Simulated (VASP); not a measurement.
Input of a VASP 6.6.1 run:

Contents of INCAR:

```
SYSTEM = Zn3Se2S
PREC = Accurate
ENCUT = 520
EDIFF = 1E-6
ISMEAR = 0
SIGMA = 0.02
LREAL = .False.
LASPH = .True.
NELM = 60
ALGO = Normal
ISIF = 2
LWAVE = .False.
LCHARG = .False.
GGA = PE
NBANDS = 36
```

KPOINTS

```
Automatic mesh
0
Gamma
  12 12 4
  0 0 0
```

The input POSCAR:

```
Zn3Se2S
1.0
    3.9032383255      0.0000000283      0.0000000000
   -1.9516191873      3.3803035328      0.0000000000
    0.0000000000      0.0000000000      9.5730033723
Zn Se S
3 2 1
Direct
    0.0000000000      0.0000000000      0.9899405522
    0.6666666667      0.3333333333      0.3329564833
    0.3333333333      0.6666666667      0.6765369617
    0.6666666667      0.3333333333      0.0798953076
    0.3333333333      0.6666666667      0.4222463110
    0.0000000000      0.0000000000      0.7484233842
```

Potentials or basis: VASP PAW PBE potentials, release 64 (Zn, Se, S).

Run with:

```bash
$ cat potpaw_PBE.64/Zn/POTCAR potpaw_PBE.64/Se/POTCAR potpaw_PBE.64/S/POTCAR > POTCAR
$ mpirun -np 1 vasp_std > vasp.out
```

**Question.** What does it give for the pressure?

**Answer.** 4.5 GPa.

**Question.** Estimate the band gap on the k mesh.

**Answer.** 1.49 eV.

**Question.** Predict the largest force.

**Answer.** 0.005 eV/Å.

Forces in eV/Å, atoms in the order of the input:
```
Zn   0.000  0.000 -0.004
Zn   0.000  0.000  0.001
Zn   0.000  0.000  0.005
Se   0.000  0.000 -0.001
Se   0.000  0.000  0.003
S    0.000  0.000 -0.005
```

Caveat: the cell stands under pressure. A k mesh can miss the band edges.

Cost: the PBE single point behind this (6 atoms in its input) took 12 min on one MPI rank of Intel Xeon 8259CL. The host was shared with other jobs.
